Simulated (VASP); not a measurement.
Input of a VASP 6.6.1 run:

The input POSCAR:

```
Y
1.0
   -2.0336383840      2.0336383840      2.0336383840
    2.0336383840     -2.0336383840      2.0336383840
    2.0336383840      2.0336383840     -2.0336383840
Y
1
Direct
    0.0000000000      0.0000000000      0.0000000000
```

The input INCAR.step1:

```
ALGO = Normal
EDIFF = 1E-4
ENCUT = 520
GGA = PE
ISMEAR = 0
LASPH = T
LCHARG = F
LREAL = F
LWAVE = T
NBANDS = 12
NELM = 80
PREC = Accurate
SIGMA = 0.05
```

Contents of INCAR.step2:

```
ALGO = Normal
EDIFF = 1E-6
ENCUT = 520
ISIF = 2
ISMEAR = 0
ISTART = 1
LASPH = T
LCHARG = F
LMIXTAU = T
LREAL = F
LWAVE = F
METAGGA = R2SCAN
NBANDS = 12
NELM = 80
PREC = Accurate
SIGMA = 0.05
```

The input KPOINTS:

```
k-points
0
Gamma
  15 15 15
```

Potentials or basis: VASP PAW PBE potentials, release 64 (Y_sv).

Run with:

```sh
$ cat potpaw_PBE.64/Y_sv/POTCAR > POTCAR
$ cp INCAR.step1 INCAR
$ mpirun -np 1 vasp_std > vasp.out
$ cp INCAR.step2 INCAR
$ mpirun -np 1 vasp_std > vasp.out
```

Task: Predict the pressure.

Result: 0.1 GPa.

Task: What does it give for the band gap on the k mesh?

Result: Zero (an odd number of electrons rules out a gap without spin polarisation).

Caveat: the PAW data sets were made with another functional, which shifts forces and pressure a little.

Timing: the r2SCAN single point behind this took 2.2 min (wall time) on one MPI rank of AMD EPYC 9R45 (Zen 5). The host was shared, so the time is rough.
